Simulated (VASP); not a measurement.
# Ag: single point with r2SCAN

The system is Ag.

```
Ag
1.0
     2.89055    0.00000    0.00000
    -1.44528    2.50329    0.00000
     0.00000    0.00000    9.55773
Ag
4
Direct
  0.33333 0.66667 0.25000
  0.66667 0.33333 0.75000
  0.00000 0.00000 0.00000
  0.00000 0.00000 0.50000
```

This isn't the form of Ag at room conditions, which is fcc.

```
Program             : VASP 6.6.1
Task                : single point
Functional          : r2SCAN
Potentials or basis : VASP PAW PBE potentials, release 64 (Ag)
Cutoff              : 520 eV
k mesh              : 16 × 16 × 5
Occupations         : fermi-dirac, width 0.1 eV
Spin                : no spin polarisation
```

```json
{
  "Pressure": "0.3 GPa",
  "Band gap on the k mesh": "zero (bands 22 and 23 overlap by 7.11 eV)"
}
```

Stress tensor (GPa, compression positive):
```
 0.71  0.00  0.00
 0.00  0.71  0.00
 0.00  0.00 -0.56
```

Levels at points of the mesh, in eV from the Fermi level:
```
           k point  band 20  band 21  band 22  band 23  band 24  band 25
(0.00, 0.00, 0.00)    -3.70    -3.70    -3.32    -3.32    -0.37     3.47
(0.50, 0.00, 0.00)    -3.09    -0.06     0.88     1.10     1.67     4.45
```

Wall time 3.9 min on 1 thread of Intel(R) Xeon(R) 6975P-C (Granite Rapids) (shared host), peak memory 0.29 GiB.

Caveat: the PAW data sets were made with another functional, which shifts forces and pressure a little.
